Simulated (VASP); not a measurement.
# Pt (Fm-3m) in VASP: notebook, part 3 of 3

VASP 6.6.1.

## 5. Single point, r2SCAN, collinear spin (15.29 Å³/atom)

The input, POSCAR:

```
Pt
1.0
    0.0000000000      1.9697586165      1.9697586165
    1.9697586165      0.0000000000      1.9697586165
    1.9697586165      1.9697586165      0.0000000000
Pt
1
Direct
    0.0000000000      0.0000000000      0.0000000000
```

The input, INCAR.step1:

```
SYSTEM = Pt
PREC     = Accurate       ! precision mode
ENCUT    = 550            ! plane-wave cutoff, eV
ISMEAR   = -1             ! smearing method
SIGMA    = 0.05           ! smearing width, eV
LREAL    = .False.        ! projectors in reciprocal space
LASPH    = .True.         ! aspherical terms in the spheres
NELM     = 200            ! most SCF steps
ISPIN    = 2              ! spin polarisation
MAGMOM   = 1              ! initial moments
LMAXMIX  = 4              ! l up to which the mixer works
NBANDS   = 15             ! bands
GGA      = PE             ! functional
ALGO     = Normal         ! electronic algorithm
EDIFF    = 1E-5           ! SCF threshold, eV
LWAVE    = .True.         ! write WAVECAR
LCHARG   = .False.        ! write CHGCAR
GGA_COMPAT= .False.
```

The input, INCAR.step2:

```
SYSTEM = Pt
PREC     = Accurate       ! precision mode
ENCUT    = 550            ! plane-wave cutoff, eV
EDIFF    = 1E-6           ! SCF threshold, eV
ISMEAR   = -1             ! smearing method
SIGMA    = 0.05           ! smearing width, eV
LREAL    = .False.        ! projectors in reciprocal space
LASPH    = .True.         ! aspherical terms in the spheres
NELM     = 200            ! most SCF steps
ALGO     = Normal         ! electronic algorithm
ISIF     = 2              ! what is computed and relaxed
LWAVE    = .False.        ! write WAVECAR
LCHARG   = .False.        ! write CHGCAR
ISPIN    = 2              ! spin polarisation
MAGMOM   = 1              ! initial moments
LORBIT   = 11             ! projections on sites
LMAXMIX  = 4              ! l up to which the mixer works
METAGGA  = R2SCAN         ! meta-GGA
LMIXTAU  = .True.       
NBANDS   = 15             ! bands
ISTART   = 1            
GGA_COMPAT= .False.
```

The input, KPOINTS:

```
regular mesh
0
Gamma
  22 22 22
  0 0 0
```

Potentials or basis: VASP PAW PBE potentials, release 64 (Pt).

The run is started by

```sh
cat potpaw_PBE.64/Pt/POTCAR > POTCAR
cp INCAR.step1 INCAR
mpirun -np 1 vasp_std > vasp.out
cp INCAR.step2 INCAR
mpirun -np 1 vasp_std > vasp.out
```

OUTCAR:

```text
SYSTEM = Pt
   PREC = Accurate
   ENCUT = 550
   EDIFF = 1E-6
   ISMEAR = -1
   LREAL = .False.
   LASPH = .True.
   NELM = 200
   ISIF = 2
   ISPIN = 2
   LORBIT = 11
   METAGGA = R2SCAN
   ISTART = 1

 ion  position               nearest neighbor table
   1  0.000  0.000  0.000-

  LATTYP: Found a face centered cubic cell.
 ALAT       =     3.9395172330

  Lattice vectors:

 A1 = (   0.0000000000,   1.9697586165,   1.9697586165)
 A2 = (   1.9697586165,   0.0000000000,   1.9697586165)
 A3 = (   1.9697586165,   1.9697586165,   0.0000000000)

Analysis of symmetry for initial positions (statically):
=====================================================================
 Subroutine PRICEL returns:
 Original cell was already a primitive cell.

 Routine SETGRP: Setting up the symmetry group for a
 face centered cubic supercell.

 Subroutine GETGRP returns: Found 48 space group operations
 (whereof 48 operations were pure point group operations)
 out of a pool of 48 trial point group operations.

The static configuration has the point symmetry O_h .

Analysis of symmetry for dynamics (positions and initial velocities):
[... 1035 lines left out ...]
      4       9.6870      1.00000
      5      10.6848      0.77368
      6      11.4852      0.00000
      7      17.0538      0.00000
      8      26.0797      0.00000
      9      30.3083      0.00000
     10      30.7776      0.00000
     11      39.8012      0.00000
     12      40.1378      0.00000
     13      41.4798      0.00000
     14      43.9611      0.00000
     15      44.0167      0.00000

 [... further k-points ...]

------------------------ aborting loop because EDIFF is reached ----------------------------------------

  FORCE on cell =-STRESS in cart. coord.  units (eV):
  Direction    XX          YY          ZZ          XY          YZ          ZX
  --------------------------------------------------------------------------------------
  -------------------------------------------------------------------------------------
  Total        0.0829959      0.0829959      0.0829959     -0.0000000      0.0000000      0.0000000
  in kB        8.6995829      8.6995829      8.6995829     -0.0000000      0.0000000      0.0000000
  external PRESSURE =       8.6995829 kB  Pullay stress =       0.0000000 kB

 VOLUME and BASIS-vectors are now :
 -----------------------------------------------------------------------------
  energy-cutoff  :      550.00
  volume of cell :       15.29
      direct lattice vectors                 reciprocal lattice vectors
     0.000000000  1.969758617  1.969758617    -0.253838209  0.253838209  0.253838209
     1.969758617  0.000000000  1.969758617     0.253838209 -0.253838209  0.253838209
     1.969758617  1.969758617  0.000000000     0.253838209  0.253838209 -0.253838209

 POSITION                                       TOTAL-FORCE (eV/Angst)
 -----------------------------------------------------------------------------------
      0.00000      0.00000      0.00000         0.000000      0.000000      0.000000
 -----------------------------------------------------------------------------------
    total drift:                               -0.000000     -0.000000     -0.000000

  FREE ENERGIE OF THE ION-ELECTRON SYSTEM (eV)
  ---------------------------------------------------
  free  energy   TOTEN  =       -51.5091370753 eV

  energy  without entropy=      -51.4946217398  energy(sigma->0) =      -51.50187941

 total charge

# of ion       s       p       d       tot
------------------------------------------
    1        0.631   0.584   8.049   9.263

 magnetization (x)

# of ion       s       p       d       tot
------------------------------------------
    1       -0.000  -0.000   0.003   0.003
```

OUTCAR.step1:

```text
SYSTEM = Pt
   PREC = Accurate
   ENCUT = 550
   ISMEAR = -1
   LREAL = .False.
   LASPH = .True.
[... 1104 lines left out ...]
 -----------------------------------------------------------------------------------
      0.00000      0.00000      0.00000        -0.000000     -0.000000     -0.000000
 -----------------------------------------------------------------------------------
    total drift:                               -0.000000      0.000000     -0.000000

  FREE ENERGIE OF THE ION-ELECTRON SYSTEM (eV)
  ---------------------------------------------------
  free  energy   TOTEN  =        -6.1014805494 eV

  energy  without entropy=       -6.0861456416  energy(sigma->0) =       -6.09381310
```

It took 15 min on 1 thread of Oxide Virtual Turin-like, shared host; peak memory 0.22 GiB.

Results:

```yaml
Free_energy: -51.5091 eV
Pressure: 0.9 GPa
Band_gap_on_the_k_mesh: zero (filled and empty bands overlap)
Net_moment: 0.00 μB per cell
Valence_electrons_inside_the_program's_atomic_spheres: Pt 9.26
```

Caveat: the PAW data sets were made with another functional, which shifts forces and pressure a little; spin-orbit coupling is left out, which moves the levels of the heavy elements.

## 6. Single point, r2SCAN, collinear spin (15.90 Å³/atom)

This run uses another cell than the first one, of 15.90 Å³/atom.

The input, POSCAR:

```
Pt
1.0
    0.0000000000      1.9956794655      1.9956794655
    1.9956794655      0.0000000000      1.9956794655
    1.9956794655      1.9956794655      0.0000000000
Pt
1
Direct
    0.0000000000      0.0000000000      0.0000000000
```

The input, INCAR.step1:

```
SYSTEM = Pt
PREC = Accurate ; ENCUT = 550
ISMEAR = -1 ; SIGMA = 0.05
LREAL = .False. ; LASPH = .True.
NELM = 200 ; ISPIN = 2
MAGMOM = 1 ; LMAXMIX = 4
NBANDS = 15 ; GGA = PE
ALGO = Normal ; EDIFF = 1E-5
LWAVE = .True. ; LCHARG = .False.
GGA_COMPAT = .False.
```

The input, INCAR.step2:

```
SYSTEM = Pt
PREC = Accurate ; ENCUT = 550
EDIFF = 1E-6 ; ISMEAR = -1
SIGMA = 0.05 ; LREAL = .False.
LASPH = .True. ; NELM = 200
ALGO = Normal ; ISIF = 2
LWAVE = .False. ; LCHARG = .True.
ISPIN = 2 ; MAGMOM = 1
LORBIT = 11 ; LMAXMIX = 4
METAGGA = R2SCAN ; LMIXTAU = .True.
LELF = .True. ; LVHAR = .True.
NBANDS = 15 ; ISTART = 1
GGA_COMPAT = .False.
```

The input, KPOINTS:

```
Automatic mesh
0
Gamma
  22 22 22
  0 0 0
```

Potentials or basis: VASP PAW PBE potentials, release 64 (Pt).

The run is started by

```sh
cat potpaw_PBE.64/Pt/POTCAR > POTCAR
cp INCAR.step1 INCAR
mpirun -np 1 vasp_std > vasp.out
cp INCAR.step2 INCAR
mpirun -np 1 vasp_std > vasp.out
```

Run time: 19 min. Hardware: 1 thread of Oxide Virtual Turin-like, shared host; peak memory 0.22 GiB.

The run converged. Its results:

| Property | Result |
| --- | --- |
| Free energy | -51.4932 eV |
| Pressure | -8.9 GPa |
| Band gap on the k mesh | zero (filled and empty bands overlap) |
| Net moment | 0.00 μB per cell |
| Valence electrons inside the program's atomic spheres | Pt 9.17 |

Levels at points of the mesh, in eV from the Fermi level:
Spin up:
| k point | band 1 | band 2 | band 3 | band 4 | band 5 | band 6 | band 7 | band 8 | band 9 | band 10 |
| --- | --- | --- | --- | --- | --- | --- | --- | --- | --- | --- |
| (0.00, 0.00, 0.00) | -9.88 | -3.58 | -3.58 | -3.58 | -1.60 | -1.60 | 15.63 | 20.49 | 20.49 | 20.49 |
| (0.50, 0.00, 0.00) | -7.01 | -3.67 | -3.67 | -0.07 | 0.03 | 0.03 | 5.76 | 15.26 | 19.58 | 19.58 |
| (0.50, 0.50, 0.00) | -6.70 | -6.30 | -0.05 | 0.48 | 0.48 | 2.07 | 8.78 | 11.86 | 11.86 | 20.64 |
Spin down:
```
           k point  band 3  band 4  band 5  band 6  band 7  band 8
(0.00, 0.00, 0.00)   -3.58   -3.58   -1.60   -1.60   15.63   20.49
(0.50, 0.00, 0.00)   -3.67   -0.07    0.03    0.03    5.77   15.26
(0.50, 0.50, 0.00)   -0.05    0.49    0.49    2.07    8.78   11.86
```

Caveat: the cell stands under tension; the PAW data sets were made with another functional, which shifts forces and pressure a little; spin-orbit coupling is left out, which moves the levels of the heavy elements.

## 7. The runs side by side

```csv
spin,cell,k mesh,smearing,gap on the mesh (eV),pressure (GPa),moment (μB)
off,"a = 2.787 Å, angles 60.0°, 1 atom",22 × 22 × 22,fermi-dirac 0.1 eV,none,0.9,-
off,"a = 2.787 Å, angles 60.0°, 1 atom",14 × 14 × 14,fermi-dirac 0.1 eV,none,0.8,-
collinear,"a = 2.786 Å, angles 60.0°, 1 atom",22 × 22 × 22,fermi-dirac 0.05 eV,none,0.9,0.00
collinear,"a = 2.822 Å, angles 60.0°, 1 atom",22 × 22 × 22,fermi-dirac 0.05 eV,none,-8.9,0.00
```

Alike in all rows: task single point; level r2SCAN; potentials or basis VASP PAW PBE potentials, release 64 (Pt); cutoff (eV) 550.

Caveats: the PAW data sets were made with another functional, which shifts forces and pressure a little; spin-orbit coupling is left out, which moves the levels of the heavy elements; the cell stands under tension (at least some runs).

Absolute energies hang on the potentials; compare differences alone.
